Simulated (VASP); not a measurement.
NbPb3, 4 atoms in the cell. The structure is cubic, space group Pm-3m (No. 221). The conventional cell has a = 4.760 Å, b = 4.760 Å, c = 4.760 Å, α = 90.00°, β = 90.00°, γ = 90.00°. Nb (site symmetry m-3m) has 12 Pb at 3.37 Å within 4.4 Å. Within 4.4 Å of Pb (site symmetry 4/mmm) lie 4 Nb at 3.37 Å and 8 Pb at 3.37 Å. 

```yaml
Program: VASP 6.6.1
Task: relaxation of volume and atoms at fixed shape
Functional: PBEsol
Potentials_or_basis: VASP PAW PBE potentials, release 64 (Nb_sv, Pb_d)
Cutoff: 500 eV
k_mesh: 4 × 4 × 4
Occupations: gaussian, width 0.05 eV
Spin: no spin polarisation
Dipole_correction: no
Further_INCAR_settings: ALGO = Normal; EDIFF = 1e-07; IBRION = 2; EDIFFG = -0.02; NSW = 80; ISIF = 8
```

Potentials or basis: VASP PAW PBE potentials, release 64 (Nb_sv, Pb_d).

Command:

```console
$ cat potpaw_PBE.64/Nb_sv/POTCAR potpaw_PBE.64/Pb_d/POTCAR > POTCAR
$ mpirun -np 1 vasp_std > vasp.out
```

Hardware: 1 thread of Intel Xeon 8481C (shared host).

Q: How long does it take, and how much memory?

A: Run time: 4.2 min on 1 thread of Intel Xeon 8481C, on a shared host, peak memory 0.22 GiB. Counts: scf iterations 42, k points 10, ion steps 3.
